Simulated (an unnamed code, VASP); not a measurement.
# Ru in VASP and in the unnamed code

Contents of INCAR:

```
SYSTEM = Ru
  PREC = Accurate
  ENCUT = 600
  EDIFF = 1E-6
  ISMEAR = 0
  SIGMA = 0.1
  LREAL = .False.
  LASPH = .True.
  NELM = 60
  ALGO = Fast
  ISIF = 3
  LWAVE = .False.
  LCHARG = .False.
  GGA = PS
  IBRION = 2
  NSW = 65
  EDIFFG = -0.01
```

KPOINTS

```
Automatic mesh
0
Gamma
  18 18 7
  0 0 0
```

POSCAR

```
Ru
1.0
    2.6895079379      0.0000000000      0.0000000000
   -1.3447539689      2.3291821979      0.0000000000
    0.0000000000      0.0000000000      6.3778967219
Ru
3
Direct
    0.0000000000      0.0000000000      0.0000000000
    0.3333333333      0.6666666667      0.3333333333
    0.6666666667      0.3333333333      0.6666666667
```

Input for the unnamed code:

```yaml
crystal:
  lattice:
    - [2.6895079388, 0.0, 0.0]
    - [-1.3447539694, 2.3291821987, 0.0]
    - [0.0, 0.0, 6.3778967024]
  atoms:
    - { symbol: Ru, position: [0.0, 0.0, 0.0] }
    - { symbol: Ru, position: [0.3333333333, 0.6666666667, 0.3333333333] }
    - { symbol: Ru, position: [0.6666666667, 0.3333333333, 0.6666666667] }
basis:
  ecutwfc: 420
kpoints:
  mp_grid: { grid: [18, 18, 7] }
hamiltonian:
  xc: pbesol
scf:
  occupations: { method: gaussian, width: 0.1 }
output:
  forces: true
  stress: true
  eigenvalues: true
  populations: true
relax:
  adjacent_minimum: "off"
  f_tol: 0.01
  max_steps: 45
  cell: { stress_tol: 0.05 }
```

Alike in both runs: task relaxation of cell and atoms; functional PBEsol; k mesh 18 × 18 × 7; occupations gaussian, width 0.1 eV; no spin polarisation.

|  | VASP | unnamed code |
| --- | --- | --- |
| version | VASP 6.6.1 | unnamed code |
| potentials or method | VASP PAW PBE potentials, release 64 (Ru_pv) | scalar-relativistic, plane waves, PAW |
| plane-wave cutoff (eV) | 600 | 420 |
| valence electrons in the cell | 42 | 48 |

```csv
,VASP,unnamed code,unnamed code less VASP
"gap on the k mesh at the Fermi level, each at its own relaxed structure (eV)",none,none,-
relaxed volume (Å³/atom),13.37,13.38,+0.003
relaxed length of the cell vector where the two differ most in proportion (Å),2.664,2.664,+0.0005
```

VASP's potentials were made for PBE, not for PBEsol. A gap of «none» marks a metal or a gap that the smearing closes. VASP's potentials hold 42 valence electrons a cell and the unnamed code's 48, so a difference there can come from the potentials and not from the codes.

Run times:

|  | VASP | unnamed code |
| --- | --- | --- |
| wall time | not given | 212 s |
| run on | 1 core | 1 thread |
| processor | Intel Xeon 6975P-C (Granite Rapids) | Intel Xeon at 2.5 GHz (Skylake/Cascade Lake) |
| launch command | `mpirun -np 1 vasp_std > vasp.out` | `dft run input.yaml --threads 1 --pin off --max-ram 2560MiB --backend cpu --events-out ev --progress --plain --runs-dir out` |

Each time is that of a single run on a host shared with other jobs, which can slow it. The unnamed code's time covers its whole relaxation, of 6 steps. The unnamed code was a development build.
